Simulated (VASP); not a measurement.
# Bi2S3 (I4/mmm) in VASP: single point with PBE

Aim: the single point of Bi2S3 with PBE.

Everything below comes from runs of VASP 6.6.1. Logs are shortened: lines on timing, memory, paths and dates and some standing lists are left out, and cuts for length are marked.

## Step 1: The cell of the first run

The structure is tetragonal, space group I4/mmm (No. 139). The conventional cell has a = 6.967 Å, b = 6.967 Å, c = 11.071 Å, α = 90.00°, β = 90.00°, γ = 90.00°. Bi (site symmetry 2/m) has 6 S at 2.88 to 3.71 Å and 4 Bi at 3.48 Å within 3.8 Å. Within 3.4 Å of S (site symmetry mmm) lie 4 S at 2.59 Å. Within 3.1 Å of S (site symmetry m2m) lie 4 S at 2.33 to 2.59 Å and 2 Bi at 2.88 Å.

The cell was generated, and may not be a known phase.

## Step 2: Single point, PBE

The input, INCAR:

```
PREC = Accurate
ENCUT = 500
EDIFF = 1E-6
ISMEAR = 0
SIGMA = 0.15
LREAL = False
LASPH = True
NELM = 120
ALGO = Normal
ISIF = 2
LWAVE = False
LCHARG = False
GGA = PE
NBANDS = 59
GGA_COMPAT = False
```

The input, KPOINTS:

```
Automatic mesh
0
Gamma
  3 3 3
```

The input, POSCAR:

```
Bi2S3
1.0
   -3.4835781445      3.4835781445      5.5355024526
    3.4835781445     -3.4835781445      5.5355024526
    3.4835781445      3.4835781445     -5.5355024526
Bi S
4 6
Direct
    0.5000000000      0.5000000000      0.5000000000
    0.0000000000      0.0000000000      0.5000000000
    0.5000000000      0.0000000000      0.0000000000
    0.0000000000      0.5000000000      0.0000000000
    0.5000000000      0.0000000000      0.5000000000
    0.0000000000      0.5000000000      0.5000000000
    0.8325972535      0.8325972535      0.6651945071
    0.1674027465      0.1674027465      0.3348054929
    0.8325972535      0.1674027465      0.0000000000
    0.1674027465      0.8325972535      0.0000000000
```

Potentials or basis: VASP PAW PBE potentials, release 64 (Bi_d, S).

The run is started by

```
$ cat potpaw_PBE.64/Bi_d/POTCAR potpaw_PBE.64/S/POTCAR > POTCAR
$ mpirun -np 1 vasp_std > vasp.out
```

OUTCAR:

```text
PREC = Accurate
   ENCUT = 500
   EDIFF = 1E-6
   ISMEAR = 0
   LREAL = False
   LASPH = True
   NELM = 120
   ISIF = 2
   GGA = PE

 ion  position               nearest neighbor table
   1  0.500  0.500  0.500-   7 2.88   8 2.88   3 3.48   4 3.48   3 3.48   4 3.48
   2  0.000  0.000  0.500-   7 2.88   8 2.88   3 3.48   4 3.48   4 3.48   3 3.48
   3  0.500  0.000  0.000-   9 2.88  10 2.88   1 3.48   2 3.48   1 3.48   2 3.48
   4  0.000  0.500  0.000-   9 2.88  10 2.88   1 3.48   2 3.48   2 3.48   1 3.48
   5  0.500  0.000  0.500-   9 2.59  10 2.59   7 2.59   8 2.59
   6  0.000  0.500  0.500-  10 2.59   9 2.59   7 2.59   8 2.59
   7  0.833  0.833  0.665-   9 2.33  10 2.33   5 2.59   6 2.59   1 2.88   2 2.88
   8  0.167  0.167  0.335-   9 2.33  10 2.33   5 2.59   6 2.59   1 2.88   2 2.88
   9  0.833  0.167  0.000-   7 2.33   8 2.33   6 2.59   5 2.59   3 2.88   4 2.88
  10  0.167  0.833  0.000-   7 2.33   8 2.33   5 2.59   6 2.59   3 2.88   4 2.88

  LATTYP: Found a body centered tetragonal cell.
 ALAT       =     6.9671562890
 C/A-ratio  =     1.5890277821

  Lattice vectors:

 A1 = (  -3.4835781445,   3.4835781445,   5.5355024526)
 A2 = (   3.4835781445,  -3.4835781445,   5.5355024526)
 A3 = (   3.4835781445,   3.4835781445,  -5.5355024526)

Analysis of symmetry for initial positions (statically):
=====================================================================
 Subroutine PRICEL returns:
 Original cell was already a primitive cell.

 Routine SETGRP: Setting up the symmetry group for a
 body centered tetragonal supercell.

 Subroutine GETGRP returns: Found 16 space group operations
 (whereof 16 operations were pure point group operations)
 out of a pool of 16 trial point group operations.

The static configuration has the point symmetry D_4h.

Analysis of symmetry for dynamics (positions and initial velocities):
=====================================================================
 Subroutine PRICEL returns:
 Original cell was already a primitive cell.

 Routine SETGRP: Setting up the symmetry group for a
 body centered tetragonal supercell.

 Subroutine GETGRP returns: Found 16 space group operations
 (whereof 16 operations were pure point group operations)
 out of a pool of 16 trial point group operations.

The dynamic configuration has the point symmetry D_4h.

 Subroutine INISYM returns: Found 16 space group operations
 (whereof 16 operations are pure point group operations),
 and found     1 'primitive' translations

----------------------------------------------------------------------------------------

                                     Primitive cell

  volume of cell :     268.7003

  direct lattice vectors                    reciprocal lattice vectors
    -3.483578145  3.483578145  5.535502453     0.000000000  0.143530582  0.090326037
     3.483578145 -3.483578145  5.535502453     0.143530582  0.000000000  0.090326037
     3.483578145  3.483578145 -5.535502453     0.143530582  0.143530582  0.000000000

  length of vectors
     7.410291545  7.410291545  7.410291545     0.169587208  0.169587208  0.202982896

  position of ions in fractional coordinates (direct lattice)
     0.500000000  0.500000000  0.500000000
     0.000000000  0.000000000  0.500000000
     0.500000000  1.000000000  0.000000000
     1.000000000  0.500000000  0.000000000
     0.500000000  0.000000000  0.500000000
     0.000000000  0.500000000  0.500000000
     0.832597253  0.832597253  0.665194507
     0.167402747  0.167402747  0.334805493
     0.832597253  0.167402747  0.000000000
     0.167402747  0.832597253  0.000000000

  ion indices of the primitive-cell ions
   primitive index   ion index
                 1           1
                 2           2
                 3           3
                 4           4
                 5           5
                 6           6
                 7           7
                 8           8
                 9           9
                10          10

----------------------------------------------------------------------------------------

 KPOINTS: Automatic mesh

Automatic generation of k-mesh.
 Grid dimensions read from file:
 generate k-points for:    3    3    3

 Generating k-lattice:

  Cartesian coordinates                     Fractional coordinates (reciprocal lattice)
     0.000000000  0.047843527  0.030108679     0.333333333 -0.000000000  0.000000000
     0.047843527  0.000000000  0.030108679    -0.000000000  0.333333333  0.000000000
     0.047843527  0.047843527  0.000000000     0.000000000  0.000000000  0.333333333

  Length of vectors
     0.056529069  0.056529069  0.067660965

  Shift w.r.t. Gamma in fractional coordinates (k-lattice)
     0.000000000  0.000000000  0.000000000

 Subroutine IBZKPT returns following result:
 ===========================================

 Found      6 irreducible k-points:

 Following reciprocal coordinates:
            Coordinates               Weight
  0.000000  0.000000  0.000000      1.000000
  0.333333  0.000000 -0.000000      8.000000
  0.333333  0.333333 -0.000000      8.000000
 -0.333333  0.333333  0.000000      4.000000
 -0.333333  0.333333  0.333333      4.000000
 -0.333333 -0.333333  0.333333      2.000000
   k-points           NKPTS =      6   k-points in BZ     NKDIM =      6   number of bands    NBANDS=     59
   number of dos      NEDOS =    301   number of ions     NIONS =     10
   total plane-waves  NPLWV = 157464
   dimension x,y,z NGX =    54 NGY =   54 NGZ =   54
   dimension x,y,z NGXF=   108 NGYF=  108 NGZF=  108
   ions per type =               4   6
   NGX,Y,Z   is equivalent  to a cutoff of  12.11, 12.11, 12.11 a.u.
   NGXF,Y,Z  is equivalent  to a cutoff of  24.23, 24.23, 24.23 a.u.
 SYSTEM =  unknown system
   PREC   = accura    normal or accurate (medium, high low for compatibility)
   ISTART =      0    job   : 0-new  1-cont  2-samecut
   ICHARG =      2    charge: 1-file 2-atom 10-const
   ISPIN  =      1    spin polarized calculation?
   LNONCOLLINEAR =      F non collinear calculations
   LSORBIT =      F    spin-orbit coupling
   LASPH  =      T    aspherical Exc in radial PAW
   ENCUT  =  500.0 eV  36.75 Ry    6.06 a.u.  13.51 13.51 13.51*2*pi/ulx,y,z
   NELM   =    120;   NELMIN=  2; NELMDL= -5     # of ELM steps
   EDIFF  = 0.1E-05   stopping-criterion for ELM
   LREAL  =      F    real-space projection
   EDIFFG = 0.1E-04   stopping-criterion for IOM
   NSW    =      0    number of steps for IOM
   IBRION =     -1    ionic relax: 0-MD 1-quasi-New 2-CG
   NFREE  =      0    steps in history (QN), initial steepest desc. (CG)
   ISIF   =      2    stress and relaxation
   ISYM   =      2    0-nonsym 1-usesym 2-fastsym
   POTIM  = 0.5000    time-step for ionic-motion
   TEBEG  =    0.0;   TEEND  =   0.0 temperature during run
   PSTRESS=    0.0 pullay stress
   NELECT =      96.0000    total number of electrons
   NUPDOWN=      -1.0000    fix difference up-down
   EMIN   =  10.00;   EMAX   =-10.00  energy-range for DOS
   EFERMI =   0.00;   METHOD = LEGACY
   ISMEAR =     0;   SIGMA  =   0.15  broadening in eV -4-tet -1-fermi 0-gaus
   EFERMI_NEDOS =   21; number of points for ismear=-14 and -15
   IALGO  =     38    algorithm
   IMIX   =      4    mixing-type and parameters
     AMIX     =   0.40;   BMIX     =  1.00
     AMIX_MAG =   1.60;   BMIX_MAG =  1.00
  volume/ion in A,a.u.               =      26.87       181.33
  Fermi-wavevector in a.u.,A,eV,Ry     =   1.161651  2.195203 18.360167  1.349434
  Thomas-Fermi vector in A             =   2.298221
   LORBIT       =      0    0 simple, 1 ext, 2 COOP (PROOUT), +10 PAW based schemes
   GGA     = PE    functional components
   LHFCALC =     F    Hartree Fock is set to
   AEXX    =    0.0000 exact exchange contribution
   IVDW    =     0    specifies the selected vdW correction
   LEPSILON=     F    determine dielectric tensor
   LRPA    =     F    only Hartree local field effects (RPA)
 non-spin polarized calculation
 Gauss-broadening in eV      SIGMA  =   0.15
  energy-cutoff  :      500.00
  volume of cell :      268.70
 maximum number of plane-waves:      6853
 NGX is ok and might be reduce to    54
   NGX = 27   NGY = 27   NGZ = 27

 number of electron      95.9999990 magnetization

 Free energy of the ion-electron system (eV)
  ---------------------------------------------------
  ext. energy  EPLUGINS =         0.00000000
  ---------------------------------------------------
  free energy    TOTEN  =       -37.02296447 eV

  energy without entropy =      -36.97988287  energy(sigma->0) =      -37.00142367

 E-fermi :   5.4726     XC(G=0):  -9.3610

 val. band max:        5.4088328754   @ k =  -0.3333   0.3333   0.3333
 cond. band min:       5.5065422524   @ k =  -0.3333  -0.3333   0.3333
 fundamental gap:      0.0977093770
 Fermi energy:         5.4726287204

 k-point     1 :       0.0000    0.0000    0.0000
  band No.  band energies     occupation
      1     -17.6885      2.00000
      2     -17.6617      2.00000
      3     -17.6617      2.00000
      4     -17.6364      2.00000
      5     -17.6196      2.00000
      6     -17.6196      2.00000
[... 51 lines left out ...]
     58       9.5850      0.00000
     59       9.6215      0.00000

 k-point     2 :       0.3333    0.0000   -0.0000
  band No.  band energies     occupation
      1     -17.6786      2.00000
      2     -17.6660      2.00000
      3     -17.6448      2.00000
      4     -17.6288      2.00000
      5     -17.6218      2.00000
      6     -17.6205      2.00000
[... 51 lines left out ...]
     58       8.9406      0.00000
     59       9.4677      0.00000

 k-point     3 :       0.3333    0.3333   -0.0000
  band No.  band energies     occupation
      1     -17.6638      2.00000
      2     -17.6523      2.00000
      3     -17.6521      2.00000
      4     -17.6262      2.00000
      5     -17.6192      2.00000
      6     -17.6114      2.00000
[... 51 lines left out ...]
     58       8.3809      0.00000
     59       8.4620      0.00000

 k-point     4 :      -0.3333    0.3333    0.0000
  band No.  band energies     occupation
      1     -17.6685      2.00000
      2     -17.6483      2.00000
      3     -17.6480      2.00000
      4     -17.6301      2.00000
      5     -17.6197      2.00000
      6     -17.6109      2.00000
[... 51 lines left out ...]
     58       8.2813      0.00000
     59       8.6686      0.00000

 k-point     5 :      -0.3333    0.3333    0.3333
  band No.  band energies     occupation
      1     -17.6738      2.00000
      2     -17.6699      2.00000
      3     -17.6484      2.00000
      4     -17.6281      2.00000
      5     -17.6225      2.00000
      6     -17.6168      2.00000
[... 51 lines left out ...]
     58       9.2569      0.00000
     59       9.7505      0.00000

 k-point     6 :      -0.3333   -0.3333    0.3333
  band No.  band energies     occupation
      1     -17.6834      2.00000
      2     -17.6651      2.00000
      3     -17.6651      2.00000
      4     -17.6358      2.00000
      5     -17.6202      2.00000
      6     -17.6202      2.00000
[... 51 lines left out ...]
     58       9.4191      0.00000
     59       9.4229      0.00000

------------------------ aborting loop because EDIFF is reached ----------------------------------------

  FORCE on cell =-STRESS in cart. coord.  units (eV):
  Direction    XX          YY          ZZ          XY          YZ          ZX
  --------------------------------------------------------------------------------------
  -------------------------------------------------------------------------------------
  Total       -0.3504646     -0.3504646     -0.6791348      0.0000000     -0.0000000     -0.0000000
  in kB       -2.0897127     -2.0897127     -4.0494720      0.0000000     -0.0000000     -0.0000000
  external PRESSURE =      -2.7429658 kB  Pullay stress =       0.0000000 kB

 VOLUME and BASIS-vectors are now :
 -----------------------------------------------------------------------------
  energy-cutoff  :      500.00
  volume of cell :      268.70
      direct lattice vectors                 reciprocal lattice vectors
    -3.483578145  3.483578145  5.535502453     0.000000000  0.143530582  0.090326037
     3.483578145 -3.483578145  5.535502453     0.143530582  0.000000000  0.090326037
     3.483578145  3.483578145 -5.535502453     0.143530582  0.143530582  0.000000000

 POSITION                                       TOTAL-FORCE (eV/Angst)
 -----------------------------------------------------------------------------------
      1.74179      1.74179      2.76775         0.000000      0.000000      0.000000
      1.74179      1.74179     -2.76775         0.000000     -0.000000      0.000000
     -1.74179      1.74179      2.76775         0.000000     -0.000000      0.000000
      1.74179     -1.74179      2.76775         0.000000      0.000000      0.000000
      0.00000      3.48358      0.00000         0.000000     -0.000000      0.000000
      3.48358      0.00000      0.00000         0.000000      0.000000      0.000000
      2.31726      2.31726      5.53550         0.074024      0.074024     -0.000000
      1.16632      1.16632      0.00000        -0.074024     -0.074024      0.000000
     -2.31726      2.31726      5.53550        -0.074024      0.074024      0.000000
      2.31726     -2.31726      5.53550         0.074024     -0.074024      0.000000
 -----------------------------------------------------------------------------------
    total drift:                               -0.000000      0.000000     -0.000000

  FREE ENERGIE OF THE ION-ELECTRON SYSTEM (eV)
  ---------------------------------------------------
  free  energy   TOTEN  =       -37.0229644707 eV

  energy  without entropy=      -36.9798828711  energy(sigma->0) =      -37.00142367
```

Run time: 4.1 min. Hardware: 1 thread of Intel Xeon 8481C, shared host; peak memory 0.41 GiB.

Results:

```yaml
Free_energy: -37.0230 eV
Pressure: -0.3 GPa
Largest_force: 0.105 eV/Å
Band_gap_on_the_k_mesh: zero (bands 48 and 49 overlap by 0.10 eV)
```

Forces on the atoms (eV/Å):
```
Bi   0.000  0.000  0.000
Bi   0.000  0.000  0.000
Bi   0.000  0.000  0.000
Bi   0.000  0.000  0.000
S    0.000  0.000  0.000
S    0.000  0.000  0.000
S    0.074  0.074  0.000
S   -0.074 -0.074  0.000
S   -0.074  0.074  0.000
S    0.074 -0.074  0.000
```

Caveat: spin-orbit coupling is left out, which moves the levels of the heavy elements.

The gap in the log of VASP goes by the Fermi energy; the results here count the filled bands.